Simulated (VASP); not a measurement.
# GeW (P4/nmm) in VASP: notebook

The runs below take GeW through single point, relaxation of cell and atoms, with PBE.

Program: VASP 6.6.1. These are calculated values, not measurements. Logs are shortened: lines on timing, memory, paths and dates and some standing lists are left out, and cuts for length are marked.

### Step 1. The cell of the first run

Symmetry: P4/nmm, No. 129, tetragonal system. Conventional cell: a = 3.245 Å, b = 3.245 Å, c = 12.811 Å, α = 90.00°, β = 90.00°, γ = 90.00°. Within 3.6 Å of Ge (site symmetry 4mm) lie 5 W at 2.69 to 2.93 Å and 9 Ge at 2.93 to 3.56 Å. Within 3.8 Å of Ge (site symmetry 4mm) lie 13 Ge at 2.87 to 3.56 Å and 1 W at 3.22 Å. Within 3.6 Å of W (site symmetry 4mm) lie 13 W at 2.76 to 3.25 Å and 1 Ge at 2.93 Å. W (site symmetry 4mm) has 5 Ge at 2.69 to 3.22 Å and 9 W at 2.76 to 3.25 Å within 3.5 Å.

### Step 2. Single point, PBE

INCAR reads:

```
PREC = Accurate ; ENCUT = 520
EDIFF = 1E-6 ; ISMEAR = 0
SIGMA = 0.2 ; LREAL = False
LASPH = True ; NELM = 80
ALGO = Normal ; ISIF = 2
LWAVE = False ; LCHARG = True
GGA = PE ; LELF = True
LVHAR = True ; NBANDS = 66
```

KPOINTS reads:

```
regular mesh
0
Gamma
  5 5 2
```

POSCAR reads:

```
GeW
1.0
    3.2451405896      0.0000000000      0.0000000000
    0.0000000000      3.2451405896      0.0000000000
    0.0000000000      0.0000000000     12.8106603813
Ge W
4 4
Direct
    0.5000000000      0.0000000000      0.7101315095
    0.0000000000      0.5000000000      0.5675875308
    0.0000000000      0.5000000000      0.2898684905
    0.5000000000      0.0000000000      0.4324124692
    0.5000000000      0.0000000000      0.9386432869
    0.0000000000      0.5000000000      0.0613567131
    0.0000000000      0.5000000000      0.8190968548
    0.5000000000      0.0000000000      0.1809031452
```

Potentials or basis: VASP PAW PBE potentials, release 64 (Ge_d, W_sv).

Started as:

```bash
> cat potpaw_PBE.64/Ge_d/POTCAR potpaw_PBE.64/W_sv/POTCAR > POTCAR
> mpirun -np 1 vasp_std > vasp.out
```

OUTCAR:

```text
PREC = Accurate
   ENCUT = 520
   EDIFF = 1E-6
   ISMEAR = 0
   LREAL = False
   LASPH = True
   NELM = 80
   ISIF = 2
   GGA = PE

 ion  position               nearest neighbor table
   1  0.500  0.000  0.710-   7 2.69   7 2.69   7 2.69   7 2.69   5 2.93
   2  0.000  0.500  0.568-   4 2.87   4 2.87   4 2.87   4 2.87
   3  0.000  0.500  0.290-   8 2.69   8 2.69   8 2.69   8 2.69   6 2.93
   4  0.500  0.000  0.432-   2 2.87   2 2.87   2 2.87   2 2.87
   5  0.500  0.000  0.939-   7 2.76   7 2.76   7 2.76   7 2.76   6 2.78   6 2.78   6 2.78   6 2.78
                             1 2.93   8 3.10
   6  0.000  0.500  0.061-   8 2.76   8 2.76   8 2.76   8 2.76   5 2.78   5 2.78   5 2.78   5 2.78
                             3 2.93   7 3.10
   7  0.000  0.500  0.819-   1 2.69   1 2.69   1 2.69   1 2.69   5 2.76   5 2.76   5 2.76   5 2.76
                             6 3.10
   8  0.500  0.000  0.181-   3 2.69   3 2.69   3 2.69   3 2.69   6 2.76   6 2.76   6 2.76   6 2.76
                             5 3.10

  LATTYP: Found a simple tetragonal cell.
 ALAT       =     3.2451405896
 C/A-ratio  =     3.9476441860

  Lattice vectors:

 A1 = (   3.2451405896,   0.0000000000,   0.0000000000)
 A2 = (   0.0000000000,   3.2451405896,   0.0000000000)
 A3 = (   0.0000000000,   0.0000000000,  12.8106603813)

Analysis of symmetry for initial positions (statically):
=====================================================================
 Subroutine PRICEL returns:
 Original cell was already a primitive cell.

 Routine SETGRP: Setting up the symmetry group for a
 simple tetragonal supercell.

 Subroutine GETGRP returns: Found 16 space group operations
 (whereof  8 operations were pure point group operations)
 out of a pool of 16 trial point group operations.

The static configuration has the point symmetry D_2d.
 The point group associated with its full space group is D_4h.

Analysis of symmetry for dynamics (positions and initial velocities):
=====================================================================
 Subroutine PRICEL returns:
 Original cell was already a primitive cell.

 Routine SETGRP: Setting up the symmetry group for a
 simple tetragonal supercell.

 Subroutine GETGRP returns: Found 16 space group operations
[... 102 lines left out ...]
   NELM   =     80;   NELMIN=  2; NELMDL= -5     # of ELM steps
   EDIFF  = 0.1E-05   stopping-criterion for ELM
   LREAL  =      F    real-space projection
   EDIFFG = 0.1E-04   stopping-criterion for IOM
   NSW    =      0    number of steps for IOM
   IBRION =     -1    ionic relax: 0-MD 1-quasi-New 2-CG
   NFREE  =      0    steps in history (QN), initial steepest desc. (CG)
   ISIF   =      2    stress and relaxation
   ISYM   =      2    0-nonsym 1-usesym 2-fastsym
   POTIM  = 0.5000    time-step for ionic-motion
   TEBEG  =    0.0;   TEEND  =   0.0 temperature during run
   PSTRESS=    0.0 pullay stress
   NELECT =     112.0000    total number of electrons
   NUPDOWN=      -1.0000    fix difference up-down
   EMIN   =  10.00;   EMAX   =-10.00  energy-range for DOS
   EFERMI =   0.00;   METHOD = LEGACY
   ISMEAR =     0;   SIGMA  =   0.20  broadening in eV -4-tet -1-fermi 0-gaus
   EFERMI_NEDOS =   21; number of points for ismear=-14 and -15
   IALGO  =     38    algorithm
   IMIX   =      4    mixing-type and parameters
     AMIX     =   0.40;   BMIX     =  1.00
     AMIX_MAG =   1.60;   BMIX_MAG =  1.00
  volume/ion in A,a.u.               =      16.86       113.80
  Fermi-wavevector in a.u.,A,eV,Ry     =   1.538632  2.907592 32.210259  2.367387
  Thomas-Fermi vector in A             =   2.644973
   LORBIT       =      0    0 simple, 1 ext, 2 COOP (PROOUT), +10 PAW based schemes
   GGA     = PE    functional components
   LHFCALC =     F    Hartree Fock is set to
   AEXX    =    0.0000 exact exchange contribution
   IVDW    =     0    specifies the selected vdW correction
   LEPSILON=     F    determine dielectric tensor
   LRPA    =     F    only Hartree local field effects (RPA)
 non-spin polarized calculation
 Gauss-broadening in eV      SIGMA  =   0.20
  energy-cutoff  :      520.00
  volume of cell :      134.91
 maximum number of plane-waves:      3674
   NGX = 13   NGY = 13   NGZ = 47

 number of electron     111.9999910 magnetization

 Free energy of the ion-electron system (eV)
  ---------------------------------------------------
  ext. energy  EPLUGINS =         0.00000000
  ---------------------------------------------------
  free energy    TOTEN  =       -68.31862729 eV

  energy without entropy =      -68.23225277  energy(sigma->0) =      -68.27544003

 E-fermi :   9.1478     XC(G=0): -12.5491

 val. band max:        9.1010061176   @ k =   0.4000   0.4000   0.5000
 cond. band min:       9.1993405877   @ k =   0.2000   0.0000   0.5000
 fundamental gap:      0.0983344702
 Fermi energy:         9.1477936905

 k-point     1 :       0.0000    0.0000    0.0000
  band No.  band energies     occupation
      1     -64.9956      2.00000
      2     -64.9026      2.00000
      3     -64.7282      2.00000
      4     -64.7248      2.00000
      5     -29.3812      2.00000
      6     -29.3753      2.00000
[... 817 lines left out ...]
     65      12.0176      0.00000
     66      12.0752      0.00000

------------------------ aborting loop because EDIFF is reached ----------------------------------------

  FORCE on cell =-STRESS in cart. coord.  units (eV):
  Direction    XX          YY          ZZ          XY          YZ          ZX
  --------------------------------------------------------------------------------------
  -------------------------------------------------------------------------------------
  Total        0.2240381      0.2240381      0.2536581      0.0000000      0.0000000      0.0000000
  in kB        2.6606877      2.6606877      3.0124560      0.0000000      0.0000000      0.0000000
  external PRESSURE =       2.7779438 kB  Pullay stress =       0.0000000 kB

 VOLUME and BASIS-vectors are now :
 -----------------------------------------------------------------------------
  energy-cutoff  :      520.00
  volume of cell :      134.91
      direct lattice vectors                 reciprocal lattice vectors
     3.245140590  0.000000000  0.000000000     0.308153059  0.000000000  0.000000000
     0.000000000  3.245140590  0.000000000     0.000000000  0.308153059  0.000000000
     0.000000000  0.000000000 12.810660381     0.000000000  0.000000000  0.078059988

 POSITION                                       TOTAL-FORCE (eV/Angst)
 -----------------------------------------------------------------------------------
      1.62257      0.00000      9.09725         0.000000     -0.000000     -0.011713
      0.00000      1.62257      7.27117        -0.000000     -0.000000     -0.039535
      0.00000      1.62257      3.71341        -0.000000     -0.000000      0.011713
      1.62257      0.00000      5.53949         0.000000     -0.000000      0.039535
      1.62257      0.00000     12.02464        -0.000000     -0.000000      0.005872
      0.00000      1.62257      0.78602        -0.000000      0.000000     -0.005872
      0.00000      1.62257     10.49317        -0.000000      0.000000     -0.003531
      1.62257      0.00000      2.31749         0.000000     -0.000000      0.003531
 -----------------------------------------------------------------------------------
    total drift:                                0.000000      0.000000      0.000000

  FREE ENERGIE OF THE ION-ELECTRON SYSTEM (eV)
  ---------------------------------------------------
  free  energy   TOTEN  =       -68.3186272876 eV

  energy  without entropy=      -68.2322527670  energy(sigma->0) =      -68.27544003
```

Wall time 66 s (1 thread of AMD EPYC 9R45 (Zen 5), shared host); peak memory 0.24 GiB.

What came out:

- Free energy: -68.3186 eV
- Pressure: 0.3 GPa
- Largest force: 0.040 eV/Å
- Band gap on the k mesh: zero (bands 56 and 57 overlap by 1.52 eV)

Forces on the atoms (eV/Å):
```
Ge   0.000  0.000 -0.012
Ge   0.000  0.000 -0.040
Ge   0.000  0.000  0.012
Ge   0.000  0.000  0.040
W    0.000  0.000  0.006
W    0.000  0.000 -0.006
W    0.000  0.000 -0.004
W    0.000  0.000  0.004
```

Caveat: the k points lie up to 0.39 Å⁻¹ apart, too coarse for converged energies and pressures of a metal; spin-orbit coupling is left out, which moves the levels of the heavy elements.

### Step 3. Single point, PBE

INCAR reads:

```
PREC = Accurate
ENCUT = 520
EDIFF = 1E-7
ISMEAR = 0
SIGMA = 0.1
LREAL = F
LASPH = T
NELM = 100
ALGO = Normal
ISIF = 2
LWAVE = F
LCHARG = F
GGA = PE
NBANDS = 36
```

KPOINTS reads:

```
regular mesh
0
Gamma
  12 12 6
```

POSCAR reads:

```
GeW
1.0
    3.2663328417      0.0000000000      0.0000000000
    0.0000000000      3.2663328417      0.0000000000
    0.0000000000      0.0000000000      5.8299990041
Ge W
2 2
Direct
    0.5000000000      0.0000000000      0.3627308124
    0.0000000000      0.5000000000      0.6372691876
    0.5000000000      0.0000000000      0.8590358317
    0.0000000000      0.5000000000      0.1409641683
```

Potentials or basis: VASP PAW PBE potentials, release 64 (Ge_d, W_sv).

Started as:

```bash
> cat potpaw_PBE.64/Ge_d/POTCAR potpaw_PBE.64/W_sv/POTCAR > POTCAR
> mpirun -np 1 vasp_std > vasp.out
```

OUTCAR:

```text
PREC = Accurate
   ENCUT = 520
   EDIFF = 1E-7
   ISMEAR = 0
   LREAL = F
   LASPH = T
   NELM = 100
   ISIF = 2
   GGA = PE

 ion  position               nearest neighbor table
   1  0.500  0.000  0.363-   4 2.65   4 2.65   4 2.65   4 2.65   2 2.81   2 2.81   2 2.81   2 2.81
                             3 2.89   3 2.94
   2  0.000  0.500  0.637-   3 2.65   3 2.65   3 2.65   3 2.65   1 2.81   1 2.81   1 2.81   1 2.81
                             4 2.89   4 2.94
   3  0.500  0.000  0.859-   2 2.65   2 2.65   2 2.65   2 2.65   4 2.83   4 2.83   4 2.83   4 2.83
                             1 2.89   1 2.94
   4  0.000  0.500  0.141-   1 2.65   1 2.65   1 2.65   1 2.65   3 2.83   3 2.83   3 2.83   3 2.83
                             2 2.89   2 2.94

  LATTYP: Found a simple tetragonal cell.
 ALAT       =     3.2663328417
 C/A-ratio  =     1.7848759715

  Lattice vectors:

 A1 = (   3.2663328417,   0.0000000000,   0.0000000000)
 A2 = (   0.0000000000,   3.2663328417,   0.0000000000)
 A3 = (   0.0000000000,   0.0000000000,   5.8299990041)

Analysis of symmetry for initial positions (statically):
=====================================================================
 Subroutine PRICEL returns:
 Original cell was already a primitive cell.

 Routine SETGRP: Setting up the symmetry group for a
 simple tetragonal supercell.

 Subroutine GETGRP returns: Found 16 space group operations
 (whereof  8 operations were pure point group operations)
 out of a pool of 16 trial point group operations.

The static configuration has the point symmetry D_2d.
 The point group associated with its full space group is D_4h.

Analysis of symmetry for dynamics (positions and initial velocities):
=====================================================================
 Subroutine PRICEL returns:
 Original cell was already a primitive cell.

 Routine SETGRP: Setting up the symmetry group for a
[... 122 lines left out ...]
   NELECT =      56.0000    total number of electrons
   NUPDOWN=      -1.0000    fix difference up-down
   EMIN   =  10.00;   EMAX   =-10.00  energy-range for DOS
   EFERMI =   0.00;   METHOD = LEGACY
   ISMEAR =     0;   SIGMA  =   0.10  broadening in eV -4-tet -1-fermi 0-gaus
   EFERMI_NEDOS =   21; number of points for ismear=-14 and -15
   IALGO  =     38    algorithm
   IMIX   =      4    mixing-type and parameters
     AMIX     =   0.40;   BMIX     =  1.00
     AMIX_MAG =   1.60;   BMIX_MAG =  1.00
  volume/ion in A,a.u.               =      15.55       104.94
  Fermi-wavevector in a.u.,A,eV,Ry     =   1.580791  2.987261 33.999591  2.498899
  Thomas-Fermi vector in A             =   2.680965
   LORBIT       =      0    0 simple, 1 ext, 2 COOP (PROOUT), +10 PAW based schemes
   GGA     = PE    functional components
   LHFCALC =     F    Hartree Fock is set to
   AEXX    =    0.0000 exact exchange contribution
   IVDW    =     0    specifies the selected vdW correction
   LEPSILON=     F    determine dielectric tensor
   LRPA    =     F    only Hartree local field effects (RPA)
 non-spin polarized calculation
 Gauss-broadening in eV      SIGMA  =   0.10
  energy-cutoff  :      520.00
  volume of cell :       62.20
 maximum number of plane-waves:      1712
   NGX = 13   NGY = 13   NGZ = 21

 number of electron      55.9999988 magnetization

 Free energy of the ion-electron system (eV)
  ---------------------------------------------------
  ext. energy  EPLUGINS =         0.00000000
  ---------------------------------------------------
  free energy    TOTEN  =       -34.65573839 eV

  energy without entropy =      -34.65154951  energy(sigma->0) =      -34.65364395

 E-fermi :  10.1314     XC(G=0): -13.0464

 val. band max:       10.1291586291   @ k =   0.0000   0.0000   0.1667
 cond. band min:      10.1524375761   @ k =   0.3333   0.2500   0.0000
 fundamental gap:      0.0232789470
 Fermi energy:        10.1314022714

 k-point     1 :       0.0000    0.0000    0.0000
  band No.  band energies     occupation
      1     -63.8683      2.00000
      2     -63.7928      2.00000
      3     -28.2190      2.00000
      4     -28.1554      2.00000
      5     -28.1554      2.00000
      6     -27.8884      2.00000
[... 925 lines left out ...]
     35      15.3362      0.00000
     36      16.4902      0.00000

 [... further k-points ...]
[... 5 lines left out ...]
  --------------------------------------------------------------------------------------
  -------------------------------------------------------------------------------------
  Total        0.1375343      0.1375343      0.1246736      0.0000000     -0.0000000      0.0000000
  in kB        3.5426821      3.5426821      3.2114109      0.0000000     -0.0000000      0.0000000
  external PRESSURE =       3.4322584 kB  Pullay stress =       0.0000000 kB

 VOLUME and BASIS-vectors are now :
 -----------------------------------------------------------------------------
  energy-cutoff  :      520.00
  volume of cell :       62.20
      direct lattice vectors                 reciprocal lattice vectors
     3.266332842  0.000000000  0.000000000     0.306153735  0.000000000  0.000000000
     0.000000000  3.266332842  0.000000000     0.000000000  0.306153735  0.000000000
     0.000000000  0.000000000  5.829999004     0.000000000  0.000000000  0.171526616

 POSITION                                       TOTAL-FORCE (eV/Angst)
 -----------------------------------------------------------------------------------
      1.63317      0.00000      2.11472         0.000000      0.000000      0.013852
      0.00000      1.63317      3.71528         0.000000      0.000000     -0.013852
      1.63317      0.00000      5.00818        -0.000000      0.000000     -0.002979
      0.00000      1.63317      0.82182         0.000000      0.000000      0.002979
 -----------------------------------------------------------------------------------
    total drift:                                0.000000      0.000000      0.000000

  FREE ENERGIE OF THE ION-ELECTRON SYSTEM (eV)
  ---------------------------------------------------
  free  energy   TOTEN  =       -34.6557383863 eV

  energy  without entropy=      -34.6515495116  energy(sigma->0) =      -34.65364395
```

OSZICAR:

```text
N       E                     dE             d eps       ncg     rms          rms(c)
DAV:   1     0.602782338630E+03    0.60278E+03   -0.29655E+04 10612   0.386E+03
DAV:   2     0.408394666781E+02   -0.56194E+03   -0.54782E+03  8216   0.802E+02
DAV:   3    -0.327932039895E+02   -0.73633E+02   -0.71827E+02  8792   0.198E+02
DAV:   4    -0.361162087931E+02   -0.33230E+01   -0.32729E+01 10040   0.422E+01
DAV:   5    -0.361772945150E+02   -0.61086E-01   -0.61016E-01  9960   0.650E+00    0.274E+01
DAV:   6    -0.348977107250E+02    0.12796E+01   -0.38504E+00  9696   0.108E+01    0.964E+00
DAV:   7    -0.346892175988E+02    0.20849E+00   -0.93046E-01  9716   0.735E+00    0.279E+00
DAV:   8    -0.346605764495E+02    0.28641E-01   -0.11953E-01  8948   0.217E+00    0.524E-01
DAV:   9    -0.346558679091E+02    0.47085E-02   -0.13494E-02  9516   0.104E+00    0.180E-01
DAV:  10    -0.346557422953E+02    0.12561E-03   -0.15447E-03  8968   0.283E-01    0.891E-02
DAV:  11    -0.346557358831E+02    0.64122E-05   -0.20111E-04  9356   0.125E-01    0.142E-02
DAV:  12    -0.346557389291E+02   -0.30459E-05   -0.22219E-05  8752   0.367E-02    0.671E-03
DAV:  13    -0.346557382703E+02    0.65880E-06   -0.29407E-06  9444   0.137E-02    0.144E-03
DAV:  14    -0.346557383969E+02   -0.12666E-06   -0.21797E-07  7552   0.437E-03    0.889E-04
DAV:  15    -0.346557383863E+02    0.10656E-07   -0.28213E-08  4628   0.195E-03
   1 F= -.34655738E+02 E0= -.34653644E+02  d E =-.418887E-02
```

stdout:

```text
POSCAR found type information on POSCAR GeW
 POSCAR found :  2 types and       4 ions
 scaLAPACK will be used
 LDA part: xc-table for (Slater+PW92), standard interpolation
 POSCAR, INCAR and KPOINTS ok, starting setup
 FFT: planning ... GRIDC
 FFT: planning ... GRID_SOFT
 FFT: planning ... GRID
 WAVECAR not read
 entering main loop
```

It took 97 s on 1 thread of AMD EPYC 9R45 (Zen 5), shared host; peak memory 0.29 GiB.

Results:

- Free energy: -34.6557 eV
- Pressure: 0.3 GPa
- Largest force: 0.014 eV/Å
- Band gap on the k mesh: zero (bands 28 and 29 overlap by 0.61 eV)

Forces on the atoms (eV/Å):
```
Ge   0.000  0.000  0.014
Ge   0.000  0.000 -0.014
W    0.000  0.000 -0.003
W    0.000  0.000  0.003
```

Levels at points of the mesh, in eV from the Fermi level:
```csv
k point,band 24,band 25,band 26,band 27,band 28,band 29,band 30,band 31,band 32,band 33
"(0.00, 0.00, 0.00)",-1.74,-1.74,-0.89,-0.05,0.41,0.41,1.74,1.74,2.28,2.50
"(0.50, 0.00, 0.00)",-2.97,-2.16,-2.16,-0.57,-0.57,1.10,1.10,2.26,2.26,3.25
"(0.50, 0.50, 0.00)",-2.67,-2.57,-2.57,-1.99,-1.99,0.93,0.93,2.90,2.90,3.44
"(0.00, 0.00, 0.50)",-1.41,-1.30,-1.11,-0.84,-0.84,-0.04,0.36,2.51,4.45,4.45
"(0.50, 0.00, 0.50)",-3.24,-2.37,-2.37,-0.49,-0.49,1.96,1.96,2.64,2.64,4.82
"(0.50, 0.50, 0.50)",-4.32,-3.15,-3.15,-0.89,-0.89,2.49,2.49,2.90,2.90,3.90
```

Caveat: spin-orbit coupling is left out, which moves the levels of the heavy elements.

(Continued in part 2 of 3.)

The gap in the log of VASP goes by the Fermi energy; the results here count the filled bands.